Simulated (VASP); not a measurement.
A run of VASP 6.6.1 is set up as follows.

File INCAR:

```
  PREC = Accurate
  ENCUT = 500
  EDIFF = 1E-6
  ISMEAR = 0
  SIGMA = 0.1
  LREAL = False
  LASPH = True
  NELM = 120
  ALGO = Normal
  ISIF = 2
  LWAVE = False
  LCHARG = True
  GGA = PS
  LELF = True
  LVHAR = True
  NBANDS = 11
  GGA_COMPAT = False
```

File KPOINTS:

```
Automatic mesh
0
Gamma
  18 18 18
```

File POSCAR:

```
Hf
1.0
   -1.5829568800      1.5829568800      1.5829568800
    1.5829568800     -1.5829568800      1.5829568800
    1.5829568800      1.5829568800     -1.5829568800
Hf
1
Direct
    0.0000000000      0.0000000000      0.0000000000
```

Potentials or basis: VASP PAW PBE potentials, release 64 (Hf_pv).

Command:

```console
$ cat potpaw_PBE.64/Hf_pv/POTCAR > POTCAR
$ mpirun -np 1 vasp_std > vasp.out
```

Estimate the band gap on the k mesh.

zero (bands 5 and 6 overlap by 2.77 eV).

Estimate the pressure.

49.9 GPa.

Caveat: the cell stands under pressure; the PAW data sets were made with another functional, which shifts forces and pressure a little; spin-orbit coupling is left out, which moves the levels of the heavy elements.

Cost: the PBEsol single point behind this took 11 s of wall time on one MPI rank of Intel Xeon 8259CL. The host was shared, so the time is rough.
